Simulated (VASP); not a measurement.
# HgTe (F-43m) in VASP: notebook

HgTe is run at these levels: PBEsol; tasks: single point, relaxation of cell and atoms.

All numbers are computed with VASP 6.6.1; they aren't measurements. Logs are shortened: lines on timing, memory, paths and dates and some standing lists are left out, and cuts for length are marked.

## Step 1: The cell of the first run

The structure is cubic, space group F-43m (No. 216). The conventional cell has a = 5.673 Å, b = 5.673 Å, c = 5.673 Å, α = 90.00°, β = 90.00°, γ = 90.00°. Within 3.2 Å of Hg (site symmetry -43m) lie 4 Te at 2.46 Å. Within 3.2 Å of Te (site symmetry -43m) lie 4 Hg at 2.46 Å.

## Step 2: Single point, PBEsol

INCAR

```
PREC = Accurate
ENCUT = 520
EDIFF = 1E-7
ISMEAR = -1
SIGMA = 0.15
LREAL = F
LASPH = T
NELM = 60
ALGO = Normal
ISIF = 2
LWAVE = F
LCHARG = T
GGA = PS
LELF = T
LVHAR = T
NBANDS = 16
```

KPOINTS

```
regular mesh
0
Gamma
  12 12 12
```

POSCAR

```
HgTe
1.0
    0.0000000000      2.8365840140      2.8365840140
    2.8365840140      0.0000000000      2.8365840140
    2.8365840140      2.8365840140      0.0000000000
Hg Te
1 1
Direct
    0.0000000000      0.0000000000      0.0000000000
    0.7500000000      0.7500000000      0.7500000000
```

Potentials or basis: VASP PAW PBE potentials, release 64 (Hg, Te).

On the command line:

```sh
$ cat potpaw_PBE.64/Hg/POTCAR potpaw_PBE.64/Te/POTCAR > POTCAR
$ mpirun -np 1 vasp_std > vasp.out
```

OUTCAR:

```text
PREC = Accurate
   ENCUT = 520
   EDIFF = 1E-7
   ISMEAR = -1
   LREAL = F
   LASPH = T
   NELM = 60
   ISIF = 2
   GGA = PS

 ion  position               nearest neighbor table
   1  0.000  0.000  0.000-   2 2.46   2 2.46   2 2.46   2 2.46
   2  0.750  0.750  0.750-   1 2.46   1 2.46   1 2.46   1 2.46

  LATTYP: Found a face centered cubic cell.
 ALAT       =     5.6731680280

  Lattice vectors:

 A1 = (   0.0000000000,   2.8365840140,   2.8365840140)
 A2 = (   2.8365840140,   0.0000000000,   2.8365840140)
 A3 = (   2.8365840140,   2.8365840140,   0.0000000000)

Analysis of symmetry for initial positions (statically):
=====================================================================
 Subroutine PRICEL returns:
 Original cell was already a primitive cell.

 Routine SETGRP: Setting up the symmetry group for a
 face centered cubic supercell.

 Subroutine GETGRP returns: Found 24 space group operations
 (whereof 24 operations were pure point group operations)
 out of a pool of 48 trial point group operations.

The static configuration has the point symmetry T_d .

Analysis of symmetry for dynamics (positions and initial velocities):
=====================================================================
 Subroutine PRICEL returns:
 Original cell was already a primitive cell.

 Routine SETGRP: Setting up the symmetry group for a
 face centered cubic supercell.

 Subroutine GETGRP returns: Found 24 space group operations
 (whereof 24 operations were pure point group operations)
 out of a pool of 48 trial point group operations.

The dynamic configuration has the point symmetry T_d .

 Subroutine INISYM returns: Found 24 space group operations
 (whereof 24 operations are pure point group operations),
 and found     1 'primitive' translations

----------------------------------------------------------------------------------------

                                     Primitive cell

  volume of cell :      45.6475

  direct lattice vectors                    reciprocal lattice vectors
     0.000000000  2.836584014  2.836584014    -0.176268356  0.176268356  0.176268356
     2.836584014  0.000000000  2.836584014     0.176268356 -0.176268356  0.176268356
     2.836584014  2.836584014  0.000000000     0.176268356  0.176268356 -0.176268356

  length of vectors
     4.011535583  4.011535583  4.011535583     0.305305748  0.305305748  0.305305748

  position of ions in fractional coordinates (direct lattice)
     0.000000000  0.000000000  0.000000000
     0.750000000  0.750000000  0.750000000

  ion indices of the primitive-cell ions
   primitive index   ion index
                 1           1
                 2           2

----------------------------------------------------------------------------------------

 KPOINTS: regular mesh

Automatic generation of k-mesh.
 Grid dimensions read from file:
 generate k-points for:   12   12   12

 Generating k-lattice:

  Cartesian coordinates                     Fractional coordinates (reciprocal lattice)
    -0.014689030  0.014689030  0.014689030     0.083333333  0.000000000  0.000000000
     0.014689030 -0.014689030  0.014689030     0.000000000  0.083333333  0.000000000
     0.014689030  0.014689030 -0.014689030     0.000000000  0.000000000  0.083333333

  Length of vectors
     0.025442146  0.025442146  0.025442146

  Shift w.r.t. Gamma in fractional coordinates (k-lattice)
     0.000000000  0.000000000  0.000000000

 Subroutine IBZKPT returns following result:
 ===========================================

 Found     72 irreducible k-points:

 Following reciprocal coordinates:
            Coordinates               Weight
  0.000000  0.000000  0.000000      1.000000
  0.083333  0.000000  0.000000      8.000000
  0.166667  0.000000  0.000000      8.000000
  0.250000  0.000000  0.000000      8.000000
  0.333333  0.000000  0.000000      8.000000
  0.416667  0.000000  0.000000      8.000000
[... 16 lines left out ...]
  0.500000  0.166667  0.000000     24.000000
 -0.416667  0.166667  0.000000     24.000000
 [... further k-points ...]
   k-points           NKPTS =     72   k-points in BZ     NKDIM =     72   number of bands    NBANDS=     16
   number of dos      NEDOS =    301   number of ions     NIONS =      2
   total plane-waves  NPLWV =  27000
   dimension x,y,z NGX =    30 NGY =   30 NGZ =   30
   dimension x,y,z NGXF=    60 NGYF=   60 NGZF=   60
   ions per type =               1   1
   NGX,Y,Z   is equivalent  to a cutoff of  12.43, 12.43, 12.43 a.u.
   NGXF,Y,Z  is equivalent  to a cutoff of  24.87, 24.87, 24.87 a.u.
 SYSTEM =  unknown system
   PREC   = accura    normal or accurate (medium, high low for compatibility)
   ISTART =      0    job   : 0-new  1-cont  2-samecut
   ICHARG =      2    charge: 1-file 2-atom 10-const
   ISPIN  =      1    spin polarized calculation?
   LNONCOLLINEAR =      F non collinear calculations
   LSORBIT =      F    spin-orbit coupling
   LASPH  =      T    aspherical Exc in radial PAW
   ENCUT  =  520.0 eV  38.22 Ry    6.18 a.u.   7.46  7.46  7.46*2*pi/ulx,y,z
   NELM   =     60;   NELMIN=  2; NELMDL= -5     # of ELM steps
   EDIFF  = 0.1E-06   stopping-criterion for ELM
   LREAL  =      F    real-space projection
   EDIFFG = 0.1E-05   stopping-criterion for IOM
   NSW    =      0    number of steps for IOM
   IBRION =     -1    ionic relax: 0-MD 1-quasi-New 2-CG
   NFREE  =      0    steps in history (QN), initial steepest desc. (CG)
   ISIF   =      2    stress and relaxation
   ISYM   =      2    0-nonsym 1-usesym 2-fastsym
   POTIM  = 0.5000    time-step for ionic-motion
   TEBEG  =    0.0;   TEEND  =   0.0 temperature during run
   PSTRESS=    0.0 pullay stress
   NELECT =      18.0000    total number of electrons
   NUPDOWN=      -1.0000    fix difference up-down
   EMIN   =  10.00;   EMAX   =-10.00  energy-range for DOS
   EFERMI =   0.00;   METHOD = LEGACY
   ISMEAR =    -1;   SIGMA  =   0.15  broadening in eV -4-tet -1-fermi 0-gaus
   EFERMI_NEDOS =   21; number of points for ismear=-14 and -15
   IALGO  =     38    algorithm
   IMIX   =      4    mixing-type and parameters
     AMIX     =   0.40;   BMIX     =  1.00
     AMIX_MAG =   1.60;   BMIX_MAG =  1.00
  volume/ion in A,a.u.               =      22.82       154.02
  Fermi-wavevector in a.u.,A,eV,Ry     =   1.200494  2.268605 19.608526  1.441186
  Thomas-Fermi vector in A             =   2.336328
   LORBIT       =      0    0 simple, 1 ext, 2 COOP (PROOUT), +10 PAW based schemes
   GGA     = PS    functional components
   LHFCALC =     F    Hartree Fock is set to
   AEXX    =    0.0000 exact exchange contribution
   IVDW    =     0    specifies the selected vdW correction
   LEPSILON=     F    determine dielectric tensor
   LRPA    =     F    only Hartree local field effects (RPA)
 non-spin polarized calculation
  energy-cutoff  :      520.00
  volume of cell :       45.65
 maximum number of plane-waves:      1248
 NGX is ok and might be reduce to    30

 number of electron      18.0000002 magnetization

 Free energy of the ion-electron system (eV)
  ---------------------------------------------------
  ext. energy  EPLUGINS =         0.00000000
  ---------------------------------------------------
  free energy    TOTEN  =        -1.92355246 eV

  energy without entropy =       -1.92010424  energy(sigma->0) =       -1.92182835

 E-fermi :   8.5064     XC(G=0): -10.8236

 val. band max:        8.3066037454   @ k =   0.0000   0.0000   0.0000
 cond. band min:       8.5191017987   @ k =   0.0000   0.0000   0.0000
 fundamental gap:      0.2124980532
 Fermi energy:         8.5064386133

 k-point     1 :       0.0000    0.0000    0.0000
  band No.  band energies     occupation
      1      -7.6418      2.00000
      2      -2.3614      2.00000
      3      -2.3614      2.00000
      4      -2.3614      2.00000
      5      -1.2292      2.00000
      6      -1.2292      2.00000
[... 8 lines left out ...]
     15      17.2708      0.00000
     16      17.2708      0.00000

 k-point     2 :       0.0833    0.0000    0.0000
  band No.  band energies     occupation
      1      -7.5725      2.00000
      2      -2.3610      2.00000
      3      -2.3401      2.00000
      4      -2.3401      2.00000
      5      -1.2342      2.00000
      6      -1.2342      2.00000
[... 8 lines left out ...]
     15      16.8100      0.00000
     16      16.8100      0.00000

 k-point     3 :       0.1667    0.0000    0.0000
  band No.  band energies     occupation
      1      -7.3765      2.00000
      2      -2.3398      2.00000
      3      -2.2840      2.00000
      4      -2.2840      2.00000
      5      -1.2433      2.00000
      6      -1.2433      2.00000
[... 8 lines left out ...]
     15      16.3743      0.00000
     16      16.3743      0.00000

 k-point     4 :       0.2500    0.0000    0.0000
  band No.  band energies     occupation
      1      -7.0925      2.00000
      2      -2.2416      2.00000
      3      -2.2142      2.00000
      4      -2.2142      2.00000
      5      -1.2429      2.00000
      6      -1.2429      2.00000
[... 8 lines left out ...]
     15      16.4152      0.00000
     16      16.4152      0.00000

 k-point     5 :       0.3333    0.0000    0.0000
  band No.  band energies     occupation
      1      -6.7890      2.00000
      2      -2.1557      2.00000
      3      -2.1557      2.00000
      4      -1.9825      2.00000
      5      -1.2235      2.00000
      6      -1.2235      2.00000
[... 8 lines left out ...]
     15      16.9965      0.00000
     16      16.9965      0.00000

 k-point     6 :       0.4167    0.0000    0.0000
  band No.  band energies     occupation
      1      -6.5553      2.00000
      2      -2.1220      2.00000
      3      -2.1220      2.00000
      4      -1.4762      2.00000
      5      -1.1946      2.00000
      6      -1.1946      2.00000
[... 8 lines left out ...]
     15      17.8785      0.00000
     16      17.8785      0.00000

 k-point     7 :       0.5000    0.0000    0.0000
  band No.  band energies     occupation
      1      -6.4677      2.00000
      2      -2.1118      2.00000
      3      -2.1118      2.00000
      4      -1.1805      2.00000
      5      -1.1805      2.00000
      6      -0.8212      2.00000
[... 8 lines left out ...]
     15      18.4305      0.00000
     16      18.4305      0.00000

 k-point     8 :       0.0833    0.0833    0.0000
  band No.  band energies     occupation
      1      -7.5493      2.00000
      2      -2.3823      2.00000
      3      -2.3221      2.00000
      4      -2.3221      2.00000
      5      -1.2514      2.00000
      6      -1.2206      2.00000
[... 8 lines left out ...]
     15      15.9888      0.00000
     16      17.5500      0.00000

 k-point     9 :       0.1667    0.0833    0.0000
  band No.  band energies     occupation
      1      -7.3950      2.00000
      2      -2.3863      2.00000
      3      -2.2695      2.00000
      4      -2.2667      2.00000
      5      -1.2727      2.00000
      6      -1.2155      2.00000
[... 8 lines left out ...]
     15      16.1141      0.00000
     16      17.2614      0.00000
[... 172 lines left out ...]
 k-point    19 :       0.1667    0.1667    0.0000
  band No.  band energies     occupation
      1      -7.2861      2.00000
      2      -2.4289      2.00000
      3      -2.2077      2.00000
      4      -2.2077      2.00000
      5      -1.3032      2.00000
      6      -1.1970      2.00000
[... 8 lines left out ...]
     15      16.9543      0.00000
     16      18.3415      0.00000

 k-point    20 :       0.2500    0.1667    0.0000
  band No.  band energies     occupation
      1      -7.0705      2.00000
      2      -2.4227      2.00000
      3      -2.1265      2.00000
      4      -2.1234      2.00000
      5      -1.3177      2.00000
      6      -1.1839      2.00000
[... 8 lines left out ...]
     15      17.5478      0.00000
     16      17.9469      0.00000

 k-point    21 :       0.3333    0.1667    0.0000
  band No.  band energies     occupation
      1      -6.7956      2.00000
      2      -2.3374      2.00000
      3      -2.0507      2.00000
      4      -2.0171      2.00000
      5      -1.2851      2.00000
      6      -1.1706      2.00000
[... 8 lines left out ...]
     15      17.3861      0.00000
     16      18.1308      0.00000

 k-point    22 :       0.4167    0.1667    0.0000
  band No.  band energies     occupation
      1      -6.5346      2.00000
      2      -2.2053      2.00000
      3      -2.0027      2.00000
      4      -1.8305      2.00000
      5      -1.1678      2.00000
      6      -1.1617      2.00000
[... 8 lines left out ...]
     15      18.1385      0.00000
     16      18.7176      0.00000

 k-point    23 :       0.5000    0.1667    0.0000
  band No.  band energies     occupation
      1      -6.3670      2.00000
      2      -2.1332      2.00000
      3      -1.9881      2.00000
      4      -1.5247      2.00000
      5      -1.1736      2.00000
      6      -0.8946      2.00000
[... 8 lines left out ...]
     15      18.5271      0.00000
     16      18.7058      0.00000

 k-point    24 :      -0.4167    0.1667    0.0000
  band No.  band energies     occupation
      1      -6.3453      2.00000
      2      -2.1089      2.00000
      3      -2.0022      2.00000
      4      -1.3802      2.00000
      5      -1.2147      2.00000
      6      -0.8547      2.00000
[... 8 lines left out ...]
     15      17.6872      0.00000
     16      17.9358      0.00000

 [... further k-points ...]
[... 5 lines left out ...]
  --------------------------------------------------------------------------------------
  -------------------------------------------------------------------------------------
  Total       14.4610700     14.4610700     14.4610700     -0.0000000      0.0000000      0.0000000
  in kB      507.5677985    507.5677985    507.5677985     -0.0000000      0.0000000      0.0000000
  external PRESSURE =     507.5677985 kB  Pullay stress =       0.0000000 kB

 VOLUME and BASIS-vectors are now :
 -----------------------------------------------------------------------------
  energy-cutoff  :      520.00
  volume of cell :       45.65
      direct lattice vectors                 reciprocal lattice vectors
     0.000000000  2.836584014  2.836584014    -0.176268356  0.176268356  0.176268356
     2.836584014  0.000000000  2.836584014     0.176268356 -0.176268356  0.176268356
     2.836584014  2.836584014  0.000000000     0.176268356  0.176268356 -0.176268356

 POSITION                                       TOTAL-FORCE (eV/Angst)
 -----------------------------------------------------------------------------------
      0.00000      0.00000      0.00000        -0.000000     -0.000000      0.000000
      4.25488      4.25488      4.25488         0.000000      0.000000     -0.000000
 -----------------------------------------------------------------------------------
    total drift:                               -0.000000     -0.000000     -0.000000

  FREE ENERGIE OF THE ION-ELECTRON SYSTEM (eV)
  ---------------------------------------------------
  free  energy   TOTEN  =        -1.9235524586 eV

  energy  without entropy=       -1.9201042354  energy(sigma->0) =       -1.92182835
```

It took 31 s on 1 thread of AMD EPYC 9R45 (Zen 5), shared host; peak memory 0.18 GiB.

Results:

```yaml
Free_energy: -1.9236 eV
Pressure: 50.8 GPa
Band_gap_on_the_k_mesh: 0.21 eV
```

Caveat: the cell stands under pressure; the PAW data sets were made with another functional, which shifts forces and pressure a little; spin-orbit coupling is left out, which moves the levels of the heavy elements. A k mesh can miss the band edges.

## Step 3: Relaxation of cell and atoms, PBEsol, target pressure 50 GPa, at which the enthalpy is minimised

This run uses another cell than the first one, of 34.49 Å³/atom.

INCAR

```
SYSTEM = HgTe
  PREC = Accurate
  ENCUT = 600
  EDIFF = 1E-6
  ISMEAR = -1
  SIGMA = 0.15
  LREAL = .False.
  LASPH = .True.
  NELM = 60
  ALGO = Normal
  ISIF = 3
  LWAVE = .False.
  LCHARG = .False.
  GGA = PS
  IBRION = 2
  NSW = 80
  EDIFFG = -0.001
  PSTRESS = 500.0
```

KPOINTS

```
regular mesh
0
Gamma
  12 12 12
  0 0 0
```

POSCAR

```
HgTe
1.0
    0.0000000000      3.2552270052      3.2552270052
    3.2552270052      0.0000000000      3.2552270052
    3.2552270052      3.2552270052      0.0000000000
Hg Te
1 1
Direct
    0.0000000000      0.0000000000      0.0000000000
    0.7500000000      0.7500000000      0.7500000000
```

Potentials or basis: VASP PAW PBE potentials, release 64 (Hg, Te).

On the command line:

```sh
$ cat potpaw_PBE.64/Hg/POTCAR potpaw_PBE.64/Te/POTCAR > POTCAR
$ mpirun -np 1 vasp_std > vasp.out
```

Run time: 6.9 min. Hardware: 1 thread of AMD EPYC 9R45 (Zen 5), shared host; peak memory 0.38 GiB.

It converged, with:

```
Free energy                                                : -1.9711 eV
Relaxed volume                                             : 22.90 Å³/atom
Relaxed cell                                               : a = 4.016 Å, b = 4.016 Å, c = 4.016 Å, α = 60.00°, β = 60.00°, γ = 60.00°
Space group after relaxing (to 0.1 Å)                      : F-43m (No. 216)
Energy change on relaxing (the run minimises the enthalpy) : +1204.2 meV/atom
Ionic steps                                                : 10
Pressure after relaxing                                    : 50.0 GPa
Band gap on the k mesh                                     : 0.21 eV
```

Step by step:
```tsv
step	energy change (eV)	largest force (eV/Å)	pressure (GPa)	volume (Å³)
1	0.0000	0.0000	0.13	68.99
2	310.0220	0.0000	8350.37	7.73
3	0.0730	0.0000	4.48	63.51
4	0.2454	0.0000	9.42	59.46
5	3.7865	0.0000	73.80	42.18
6	2.0965	0.0000	44.52	46.85
7	2.3836	0.0000	49.56	45.87
8	2.5100	0.0000	51.75	45.48
9	2.0890	0.0000	44.46	46.88
10	2.4085	0.0000	50.00	45.79
```

Final structure:
```
Hg Te
1.0
     0.00000    2.83963    2.83963
     2.83963    0.00000    2.83963
     2.83963    2.83963    0.00000
Hg Te
1 1
Direct
  0.00000 0.00000 0.00000
  0.75000 0.75000 0.75000
```

Levels at points of the mesh, in eV from the valence-band top:
| k point | band 7 | band 8 | band 9 | band 10 | band 11 | band 12 |
| --- | --- | --- | --- | --- | --- | --- |
| (0.00, 0.00, 0.00) | 0.00 | 0.00 | 0.00 | 0.21 | 3.11 | 3.11 |
| (0.50, 0.00, 0.00) | -8.72 | -2.09 | -2.09 | 0.55 | 4.32 | 4.32 |
| (0.50, 0.50, 0.00) | -8.08 | -4.55 | -4.55 | 1.06 | 1.17 | 9.96 |

Caveat: the cell is relaxed towards a set pressure, so the run minimises the enthalpy, not the energy; the volume moved by over 15 % at a fixed basis, so the end points are rough; the PAW data sets were made with another functional, which shifts forces and pressure a little; spin-orbit coupling is left out, which moves the levels of the heavy elements.

(Continued in part 2 of 2.)

The gap in the log of VASP goes by the Fermi energy; the results here count the filled bands.